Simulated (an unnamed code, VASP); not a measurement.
Two plane-wave programs on SnSe2

Contents of INCAR:

```
PREC = Accurate
ENCUT = 600
EDIFF = 1E-6
ISMEAR = 0
SIGMA = 0.02
LREAL = False
LASPH = True
NELM = 100
ALGO = Normal
ISIF = 3
LWAVE = False
LCHARG = False
GGA = PE
IBRION = 2
NSW = 70
EDIFFG = -0.005
```

Contents of KPOINTS:

```
regular mesh
0
Gamma
  12 12 6
```

Contents of POSCAR:

```
SnSe2
1.0
    3.8380776335      0.0000000000      0.0000000000
   -1.9190388167      3.3238727323      0.0000000000
    0.0000000000      0.0000000000      6.0146785272
Sn Se
1 2
Direct
    0.0000000000      0.0000000000      0.0000000000
    0.3333333333      0.6666666667      0.2650914469
    0.6666666667      0.3333333333      0.7349085531
```

Input for the unnamed code:

```yaml
crystal:
  lattice:
    - [3.8380776335, 0.0, 0.0]
    - [-1.9190388167, 3.3238727323, 0.0]
    - [0.0, 0.0, 6.0146785272]
  atoms:
    - { symbol: Sn, position: [0.0, 0.0, 0.0] }
    - { symbol: Se, position: [0.3333333333, 0.6666666667, 0.2650914469] }
    - { symbol: Se, position: [0.6666666667, 0.3333333333, 0.7349085531] }
basis:
  ecutwfc: 420
kpoints:
  mp_grid: { grid: [12, 12, 6] }
hamiltonian:
  xc: pbe
scf:
  occupations: { method: gaussian, width: 0.02 }
output:
  forces: true
  stress: true
  eigenvalues: true
relax:
  adjacent_minimum: "off"
  f_tol: 0.005
  max_steps: 50
  cell: { stress_tol: 0.05 }
```

Alike in both runs: task relaxation of cell and atoms; functional PBE; k mesh 12 × 12 × 6; occupations gaussian, width 0.02 eV; no spin polarisation.

|  | VASP | unnamed code |
| --- | --- | --- |
| version | VASP 6.6.1 | unnamed code |
| potentials or method | VASP PAW PBE potentials, release 64 (Sn_d, Se), cutoff 600 eV | scalar-relativistic, plane waves, PAW |
| valence electrons in the cell | 26 | 46 |

|  | VASP | unnamed code | unnamed code less VASP |
| --- | --- | --- | --- |
| gap on the k mesh at the Fermi level, each at its own relaxed structure (eV) | 0.69 | 0.69 | +0.009 |
| relaxed volume (Å³/atom) | 30.12 | 30.27 | +0.149 |
| relaxed cell length with the largest relative difference (Å) | 6.953 | 6.994 | +0.0403 |

VASP's potentials hold 26 valence electrons a cell and the unnamed code's 46, so a difference there can come from the potentials and not from the codes.

Noted on VASP's run: the volume moved by over 15 %.

How long it took:

|  | unnamed code | VASP |
| --- | --- | --- |
| wall time | 72 s | not given |
| run on | 2 threads | 1 core |
| processor | Intel Xeon Platinum 8259CL (Skylake/Cascade Lake) | Intel Xeon 6975P-C (Granite Rapids) |
| launch command | `dft run input.yaml --threads 2 --pin off --max-ram 5120MiB --backend cpu --events-out ev --progress --plain --runs-dir out` | `mpirun -np 1 vasp_std > vasp.out` |

Each run was timed once on a shared host, so it is rough. The unnamed code's time covers its whole relaxation, of 13 steps. The unnamed code was a development build. These times show the scale of the cost.
